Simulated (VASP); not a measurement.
Write the native input for VASP 6.6.1 that does the following.

```
Task                   : single point
Functional             : LDA
Potentials or basis    : VASP PAW LDA potentials, release 64 (Cu_sv_GW)
Cutoff                 : 820 eV
k mesh                 : 18 × 18 × 6
Occupations            : fermi-dirac, width 0.15 eV
Spin                   : no spin polarisation
Dipole correction      : no
Further INCAR settings : ALGO = Normal; EDIFF = 1e-06; NBANDS = 46
```

The structure of Cu lies in POSCAR:

```
Cu
1.0
    2.4660868687      0.0000000000      0.0000000000
   -1.2330434344      2.1356938762      0.0000000000
    0.0000000000      0.0000000000      8.0713917023
Cu
4
Direct
    0.0000000000      0.0000000000      0.0000000000
    0.3333333333      0.6666666667      0.2500000000
    0.0000000000      0.0000000000      0.5000000000
    0.6666666667      0.3333333333      0.7500000000
```

This isn't the form of Cu at room conditions, which is fcc.

These files were run (other wordings do the same):

INCAR

```
SYSTEM = Cu
PREC = Accurate
ENCUT = 820
EDIFF = 1E-6
ISMEAR = -1
SIGMA = 0.15
LREAL = .False.
LASPH = .True.
NELM = 120
ALGO = Normal
ISIF = 2
LWAVE = .False.
LCHARG = .False.
NBANDS = 46
GGA_COMPAT = .False.
```

KPOINTS

```
regular mesh
0
Gamma
  18 18 6
  0 0 0
```

Potentials or basis: VASP PAW LDA potentials, release 64 (Cu_sv_GW).

Command:

```bash
$ cat potpaw_LDA.64/Cu_sv_GW/POTCAR > POTCAR
$ mpirun -np 1 vasp_std > vasp.out
```

Results of the run:

* Pressure: 3.2 GPa
* Band gap on the k mesh: zero (bands 38 and 39 overlap by 5.50 eV)

Caveat: the cell stands under pressure.

Run time: 8.6 min on 1 thread of Intel(R) Xeon(R) Platinum 8259CL CPU @ 2.50GHz (Skylake/Cascade Lake), on a shared host, peak memory 0.52 GiB.
